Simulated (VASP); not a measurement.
Set up this calculation in VASP 6.6.1, as the native input.

```
Task                   : single point
Functional             : LDA
Potentials or basis    : VASP PAW LDA potentials, release 64 (B, P)
Cutoff                 : 420 eV
k mesh                 : 12 × 12 × 1
Occupations            : gaussian, width 0.02 eV
Spin                   : no spin polarisation
Dipole correction      : yes
Further INCAR settings : ALGO = Normal; EDIFF = 1e-06; NBANDS = 11; NELMDL = -8
```

The structure of BP lies in POSCAR:

```
BP
1.0
    2.9410000000      0.0000000000      0.0000000000
   -1.4705000000      2.5469807125      0.0000000000
    0.0000000000      0.0000000000     28.0000000000
B P
1 1
Direct
    0.3333333333      0.6666666667      0.5025535714
    0.6666666667      0.3333333333      0.4974464286
```

These files were run (other wordings do the same):

INCAR

```
PREC = Accurate
ENCUT = 420
EDIFF = 1E-6
ISMEAR = 0
SIGMA = 0.02
LREAL = F
LASPH = T
NELM = 120
ALGO = Normal
ISIF = 2
LWAVE = F
LCHARG = T
LDIPOL = T
IDIPOL = 3
DIPOL = 0.5 0.5 0.500
LELF = T
LVHAR = T
LVACPOTAV = T
NBANDS = 11
GGA_COMPAT = F
NELMDL = -8
```

KPOINTS

```
regular mesh
0
Gamma
  12 12 1
```

Potentials or basis: VASP PAW LDA potentials, release 64 (B, P).

Command:

```sh
$ cat potpaw_LDA.64/B/POTCAR potpaw_LDA.64/P/POTCAR > POTCAR
$ mpirun -np 1 vasp_std > vasp.out
```

It gave:

```yaml
Largest_force: 0.051 eV/Å
Band_gap_on_the_k_mesh: 0.56 eV
```

Caveat: semilocal functionals underestimate gaps, and a narrow one can read as zero.

Wall time 81 s on 1 thread of Intel Xeon 8259CL, on a shared host, peak memory 0.22 GiB.
